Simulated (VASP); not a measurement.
# CdS (F-43m) in VASP: a series of runs, part 2 of 2

VASP 6.6.1. The steps go on from the part before.

## (4) Elastic constants, PBE

File INCAR:

```
SYSTEM = CdS
ALGO = Normal ; EDIFF = 1E-8
ENCUT = 600 ; GGA = PE
IBRION = 6 ; ISIF = 3
ISMEAR = 0 ; LASPH = .TRUE.
LCHARG = .FALSE. ; LREAL = .FALSE.
LWAVE = .FALSE. ; NELM = 100
NFREE = 2 ; NSW = 1
POTIM = 0.015 ; PREC = Accurate
SIGMA = 0.01
```

File KPOINTS:

```
k-points
0
G
  6 6 6
  0 0 0
```

File POSCAR:

```
CdS
1.0
    0.0000000000      2.9165000000      2.9165000000
    2.9165000000      0.0000000000      2.9165000000
    2.9165000000      2.9165000000      0.0000000000
Cd S
1 1
Direct
    0.0000000000      0.0000000000      0.0000000000
    0.7500000000      0.7500000000      0.7500000000
```

Potentials or basis: VASP PAW PBE potentials, release 64 (Cd, S).

On the command line:

```sh
$ cat potpaw_PBE.64/Cd/POTCAR potpaw_PBE.64/S/POTCAR > POTCAR
$ mpirun -np 1 vasp_std > vasp.out
```

OUTCAR:

```text
SYSTEM = CdS
   EDIFF = 1E-8
   ENCUT = 600
   GGA = PE
   IBRION = 6
   ISIF = 3
   ISMEAR = 0
   LASPH = .TRUE.
   LREAL = .FALSE.
   NELM = 100
   NFREE = 2
   NSW = 1
   POTIM = 0.015
   PREC = Accurate

 ion  position               nearest neighbor table
   1  0.000  0.000  0.000-   2 2.53   2 2.53   2 2.53   2 2.53
   2  0.750  0.750  0.750-   1 2.53   1 2.53   1 2.53   1 2.53

  LATTYP: Found a face centered cubic cell.
 ALAT       =     5.8330000000

  Lattice vectors:

 A1 = (   0.0000000000,   2.9165000000,   2.9165000000)
 A2 = (   2.9165000000,   0.0000000000,   2.9165000000)
 A3 = (   2.9165000000,   2.9165000000,   0.0000000000)

Analysis of symmetry for initial positions (statically):
=====================================================================
 Subroutine PRICEL returns:
 Original cell was already a primitive cell.

 Routine SETGRP: Setting up the symmetry group for a
 face centered cubic supercell.

 Subroutine GETGRP returns: Found 24 space group operations
 (whereof 24 operations were pure point group operations)
 out of a pool of 48 trial point group operations.

The static configuration has the point symmetry T_d .

Analysis of symmetry for dynamics (positions and initial velocities):
=====================================================================
 Subroutine PRICEL returns:
 Original cell was already a primitive cell.

 Routine SETGRP: Setting up the symmetry group for a
 face centered cubic supercell.

 Subroutine GETGRP returns: Found 24 space group operations
 (whereof 24 operations were pure point group operations)
 out of a pool of 48 trial point group operations.

The dynamic configuration has the point symmetry T_d .

 Subroutine INISYM returns: Found 24 space group operations
 (whereof 24 operations are pure point group operations),
 and found     1 'primitive' translations

----------------------------------------------------------------------------------------

                                     Primitive cell

  volume of cell :      49.6153

  direct lattice vectors                    reciprocal lattice vectors
     0.000000000  2.916500000  2.916500000    -0.171438368  0.171438368  0.171438368
     2.916500000  0.000000000  2.916500000     0.171438368 -0.171438368  0.171438368
     2.916500000  2.916500000  0.000000000     0.171438368  0.171438368 -0.171438368

  length of vectors
     4.124553855  4.124553855  4.124553855     0.296939964  0.296939964  0.296939964

  position of ions in fractional coordinates (direct lattice)
     0.000000000  0.000000000  0.000000000
     0.750000000  0.750000000  0.750000000

  ion indices of the primitive-cell ions
   primitive index   ion index
                 1           1
[... 294 lines left out ...]
--------------------------------------- Ionic step       17  -------------------------------------------

 number of electron      17.9999999 magnetization

 Free energy of the ion-electron system (eV)
  ---------------------------------------------------
  ext. energy  EPLUGINS =         0.00000000
  ---------------------------------------------------
  free energy    TOTEN  =        -6.11838126 eV

  energy without entropy =       -6.11838126  energy(sigma->0) =       -6.11838126

 E-fermi :   1.4039     XC(G=0):  -9.1487

 val. band max:        1.3203730918   @ k =   0.0000   0.0000   0.0000
 cond. band min:       2.4654253946   @ k =   0.0000   0.0000   0.0000
 fundamental gap:      1.1450523028
 Fermi energy:         1.4038877210

 k-point     1 :       0.0000    0.0000    0.0000
  band No.  band energies     occupation
      1     -11.0533      2.00000
      2      -6.4252      2.00000
      3      -6.4145      2.00000
      4      -6.4040      2.00000
      5      -5.9350      2.00000
      6      -5.9349      2.00000
      7       1.3116      2.00000
      8       1.3165      2.00000
      9       1.3204      2.00000
     10       2.4654      0.00000
     11       7.8572      0.00000
     12       7.8616      0.00000
     13       7.8670      0.00000
[... 354 lines left out ...]
  band No.  band energies     occupation
      1     -10.5947      2.00000
      2      -6.2702      2.00000
      3      -6.2267      2.00000
      4      -5.9693      2.00000
      5      -5.8903      2.00000
      6      -5.5390      2.00000
      7      -2.8048      2.00000
      8      -0.2069      2.00000
      9       0.2635      2.00000
     10       5.2254      0.00000
     11       7.3417      0.00000
     12       8.8876      0.00000
     13       8.9789      0.00000

 [... further k-points ...]
[... 5 lines left out ...]
  --------------------------------------------------------------------------------------
  -------------------------------------------------------------------------------------
  Total        0.9861561      0.9884994      0.9884994      0.0000000     -0.1084853      0.0000000
  in kB       31.8449304     31.9206003     31.9206003      0.0000000     -3.5032052      0.0000000
  external PRESSURE =      31.8953770 kB  Pullay stress =       0.0000000 kB
[... 17 lines left out ...]
  FREE ENERGIE OF THE ION-ELECTRON SYSTEM (eV)
  ---------------------------------------------------
  free  energy   TOTEN  =        -6.1183812607 eV

  energy  without entropy=       -6.1183812607  energy(sigma->0) =       -6.11838126

 INTERNAL STRAIN TENSORS FROM STRAINED CELLS
 ============================================

 INTERNAL STRAIN TENSOR FOR ION    1 for displacements in x,y,z  (eV/Angst):
          X           Y           Z          XY          YZ          ZX
  --------------------------------------------------------------------------------
  x    -0.00000     0.00000    -0.00000     0.00000    -7.21698    -0.00000
  y    -0.00000    -0.00000     0.00000     0.00000     0.00000    -7.21704
  z    -0.00000     0.00000    -0.00000    -7.21783     0.00000     0.00000

 INTERNAL STRAIN TENSORS FROM DISPLACED ATOMS
 ============================================

 INTERNAL STRAIN TENSOR FOR ION    1 for displacements in x,y,z  (eV/Angst):
          X           Y           Z          XY          YZ          ZX
  --------------------------------------------------------------------------------
  x     0.00000     0.00000     0.00000     0.00000    -7.22541     0.00000
  y     0.00000     0.00000     0.00000     0.00000     0.00000    -7.22541
  z     0.00000     0.00000     0.00000    -7.22541     0.00000     0.00000

 INTERNAL STRAIN TENSOR FOR ION    2 for displacements in x,y,z  (eV/Angst):
          X           Y           Z          XY          YZ          ZX
  --------------------------------------------------------------------------------
  x     0.00000     0.00000     0.00000     0.00000     7.22524     0.00000
  y     0.00000     0.00000     0.00000     0.00000     0.00000     7.22524
  z     0.00000     0.00000     0.00000     7.22524     0.00000     0.00000

 Eigenvectors and eigenvalues of the dynamical matrix
 ----------------------------------------------------

   1 f  =    7.163953 THz    45.012443 2PiTHz  238.963746 cm-1    29.627715 meV
             X         Y         Z           dx          dy          dz
      0.000000  0.000000  0.000000     0.000000    0.470771    0.000000
      4.374750  4.374750  4.374750     0.000000   -0.882256    0.000000
[... 21 lines left out ...]
   6 f/i=    0.002761 THz     0.017349 2PiTHz    0.092105 cm-1     0.011420 meV
             X         Y         Z           dx          dy          dz
      0.000000  0.000000  0.000000     0.000000    0.000000    0.882256
      4.374750  4.374750  4.374750     0.000000    0.000000    0.470771

--------------------------------------------------------------------------------------------------------

 ELASTIC MODULI CONTR FROM IONIC RELAXATION (kBar)
 Direction    XX          YY          ZZ          XY          YZ          ZX
 --------------------------------------------------------------------------------
 XX          -0.0000     -0.0000     -0.0000     -0.0000     -0.0000     -0.0000
 YY          -0.0000     -0.0000     -0.0000     -0.0000     -0.0000     -0.0000
 ZZ          -0.0000     -0.0000     -0.0000     -0.0000     -0.0000     -0.0000
 XY          -0.0000     -0.0000     -0.0000   -321.9394      0.0000      0.0000
 YZ          -0.0000     -0.0000     -0.0000      0.0000   -321.9394      0.0000
 ZX          -0.0000     -0.0000     -0.0000      0.0000      0.0000   -321.9394
 --------------------------------------------------------------------------------

 TOTAL ELASTIC MODULI (kBar)
 Direction    XX          YY          ZZ          XY          YZ          ZX
 --------------------------------------------------------------------------------
 XX         753.6566    590.9471    590.9471      0.0000     -0.0000      0.0000
 YY         590.9471    753.6566    590.9471      0.0000     -0.0000     -0.0000
 ZZ         590.9471    590.9471    753.6566     -0.0000     -0.0000     -0.0000
 XY           0.0000      0.0000     -0.0000    237.8208      0.0000      0.0000
 YZ          -0.0000     -0.0000     -0.0000      0.0000    237.8208      0.0000
 ZX           0.0000     -0.0000     -0.0000      0.0000      0.0000    237.8208
 --------------------------------------------------------------------------------
```

OSZICAR:

```text
N       E                     dE             d eps       ncg     rms          rms(c)
DAV:   1     0.114412694206E+03    0.11441E+03   -0.99329E+03   424   0.142E+03
DAV:   2    -0.148061409866E+01   -0.11589E+03   -0.11117E+03   461   0.305E+02
DAV:   3    -0.662856721951E+01   -0.51480E+01   -0.51353E+01   501   0.659E+01
[... 212 lines left out ...]
DAV:   5    -0.611838116539E+01    0.19009E-06   -0.35275E-05  1246   0.449E-02    0.164E-02
DAV:   6    -0.611838123996E+01   -0.74570E-07   -0.16132E-06  1386   0.990E-03    0.815E-03
DAV:   7    -0.611838124761E+01   -0.76475E-08   -0.97440E-07  1334   0.654E-03    0.275E-03
DAV:   8    -0.611838125642E+01   -0.88123E-08   -0.18692E-07  1316   0.311E-03    0.276E-04
DAV:   9    -0.611838126070E+01   -0.42730E-08   -0.12106E-08  1164   0.808E-04
  17 F= -.61183813E+01 E0= -.61183813E+01  d E =-.133918E-34
```

Run time: 6.5 min. Hardware: 1 thread of Intel Xeon Platinum 8488C (Sapphire Rapids), shared host; peak memory 0.27 GiB.

What came out:

- Elastic constants C11, C12, C44: 79, 62, 24 GPa
- Voigt bulk modulus: 68 GPa
- Highest phonon frequency at Γ, LO-TO splitting left out: 239 cm⁻¹

Phonon frequencies in cm⁻¹ (negative: imaginary):
```tsv
q point	frequencies
(0.000, 0.000, 0.000)	0 0 0 239 239 239
```

Elastic tensor in Voigt notation (GPa, in the Cartesian axes of the cell as first typed):
```
79 62 62  0  0  0
62 79 62  0  0  0
62 62 79  0  0  0
 0  0  0 24  0  0
 0  0  0  0 24  0
 0  0  0  0  0 24
```

Clamped-ion elastic tensor (GPa):
```
79 62 62  0  0  0
62 79 62  0  0  0
62 62 79  0  0  0
 0  0  0 56  0  0
 0  0  0  0 56  0
 0  0  0  0  0 56
```

Pressure term: the cell is under a pressure of 3.2 GPa, the mean of the first three numbers on OUTCAR's first "in kB" line. That line isn't among those quoted here. VASP's IBRION = 6 tables leave the pressure out of the nine constants of the upper-left block (C11, C12, …, C33). This is a convention, and it matters only for a stressed cell: the moduli and the test of stability need the slopes of stress against strain, which include it. So 3.2 GPa was added to those nine, and the others, such as C44, are unchanged. That makes C11 79 GPa in place of 75, and the Voigt bulk modulus 68 GPa in place of 65. The table in the OUTCAR excerpt is as VASP printed it.

Caveat: the cell is under stress, which shifts elastic constants.

## (5) Elastic constants, PBEsol

File INCAR:

```
SYSTEM = CdS
ALGO = Normal
EDIFF = 1E-8
ENCUT = 600
GGA = PS
IBRION = 6
ISIF = 3
ISMEAR = 0
LASPH = .TRUE.
LCHARG = .TRUE.
LREAL = .FALSE.
LWAVE = .FALSE.
NBANDS = 16
NELM = 80
NFREE = 2
NSW = 1
POTIM = 0.015
PREC = Accurate
SIGMA = 0.01
```

KPOINTS is that of step 4.

POSCAR is that of step 4.

On the command line:

```sh
$ cat potpaw_PBE.64/Cd/POTCAR potpaw_PBE.64/S/POTCAR > POTCAR
$ mpirun -np 1 vasp_std > vasp.out
```

It took 9 min on 1 thread of Intel Xeon Platinum 8488C (Sapphire Rapids), shared host; peak memory 0.28 GiB.

It converged, with:

```yaml
Elastic_constants_C11_C12_C44: 75, 55, 26 GPa
Voigt_bulk_modulus: 62 GPa
Highest_phonon_frequency_at_Γ_LO-TO_splitting_left_out: 234 cm⁻¹
```

Phonon frequencies in cm⁻¹ (negative: imaginary):
```
              q point        frequencies
(0.000, 0.000, 0.000)  0 0 0 234 234 234
```

Elastic tensor in Voigt notation (GPa, in the Cartesian axes of the cell as first typed):
```
75 55 55  0  0  0
55 75 55  0  0  0
55 55 75  0  0  0
 0  0  0 26  0  0
 0  0  0  0 26  0
 0  0  0  0  0 26
```

Clamped-ion elastic tensor (GPa):
```
75 55 55  0  0  0
55 75 55  0  0  0
55 55 75  0  0  0
 0  0  0 54  0  0
 0  0  0  0 54  0
 0  0  0  0  0 54
```

Caveat: the PAW data sets were made with another functional, which shifts forces and pressure a little.
